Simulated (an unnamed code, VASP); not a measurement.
# One calculation of Ba2Nb2SiN2, two programs

```xyz
7
Lattice="6.3643 0.0000 0.0000 0.0000 6.3643 0.0000 0.0000 0.0000 5.7374" Properties=species:S:1:pos:R:3 pbc="T T T"
Ba    0.0000    3.1821    2.8687
Ba    3.1821    0.0000    2.8687
Nb    3.1821    3.1821    1.0066
Nb    3.1821    3.1821    4.7308
Si    0.0000    0.0000    2.8687
N     0.0000    0.0000    4.4766
N     0.0000    0.0000    1.2608
```

Alike in both runs: functional PBE; k mesh 3 × 3 × 2; occupations gaussian, width 0.15 eV; no spin polarisation.

The unnamed code relaxed the structure, and its values are those at the end. VASP's run is a single point on that final structure, the one shown.

|  | VASP | unnamed code |
| --- | --- | --- |
| version | VASP 6.6.1 | unnamed code |
| potentials or method | VASP PAW PBE potentials, release 64 (Ba_sv, Nb_sv, Si, N) | scalar-relativistic, plane waves, PAW |
| plane-wave cutoff (eV) | 600 | 420 |
| valence electrons in the cell | 60 | 60 |

The unnamed code gave:

```
gap on the k mesh at the Fermi level (eV) : none
pressure (GPa)                            : 0.1
rms of the force components (eV/Å)        : 0.026
```

Q: What did VASP give for the same quantities?

A: gap on the k mesh at the Fermi level (eV): none; pressure (GPa): 0.4; rms of the force components (eV/Å): 0.063.

A gap of «none» marks a metal or a gap that the smearing closes.

The k mesh is coarse, so the values compare programs but aren't converged. Spin-orbit coupling is off throughout.

How long it took:

- unnamed code: 75 s of wall time on 1 thread of an Arm Neoverse V1, started by `dft run input.yaml --threads 1 --pin off --max-ram 2560MiB --backend cpu --events-out ev --progress --plain --runs-dir out`.

Each run was timed once on a shared host, so it is rough. The unnamed code's time covers its whole relaxation, of 16 steps. The unnamed code was a development build. These times show the scale of the cost.
